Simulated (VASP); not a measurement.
A run of VASP 6.6.1 is set up as follows.

The input INCAR:

```
  ALGO = Normal
  EDIFF = 1E-6
  ENCUT = 500
  GGA = PE
  GGA_COMPAT = False
  ISIF = 2
  ISMEAR = 0
  LASPH = True
  LCHARG = False
  LREAL = False
  LWAVE = False
  NBANDS = 39
  NELM = 120
  PREC = Accurate
  SIGMA = 0.2
```

The input KPOINTS:

```
k-points
0
Gamma
  4 4 3
```

POSCAR

```
Cd2Te
1.0
    5.3092799567      0.0000000000      0.0000000000
   -2.6546399783      4.5979713183      0.0000000000
    0.0000000000      0.0000000000      6.7450489786
Cd Te
4 2
Direct
    0.3333333333      0.6666666667      0.7500000000
    0.6666666667      0.3333333333      0.2500000000
    0.0000000000      0.0000000000      0.0000000000
    0.0000000000      0.0000000000      0.5000000000
    0.3333333333      0.6666666667      0.2500000000
    0.6666666667      0.3333333333      0.7500000000
```

Potentials or basis: VASP PAW PBE potentials, release 64 (Cd, Te).

Run with:

```sh
$ cat potpaw_PBE.64/Cd/POTCAR potpaw_PBE.64/Te/POTCAR > POTCAR
$ mpirun -np 1 vasp_std > vasp.out
```

(1) Predict the pressure.

(2) Estimate the band gap on the k mesh.

Answers

(1) -0.2 GPa.

(2) zero (bands 30 and 31 overlap by 0.01 eV).

Caveat: semilocal functionals underestimate gaps, and a narrow one can read as zero; spin-orbit coupling is left out, which moves the levels of the heavy elements.

Cost: the PBE single point behind this (6 atoms in its input) needed 85 s of wall time on one MPI rank of Intel Xeon 8481C. The host was shared, so the time is rough.
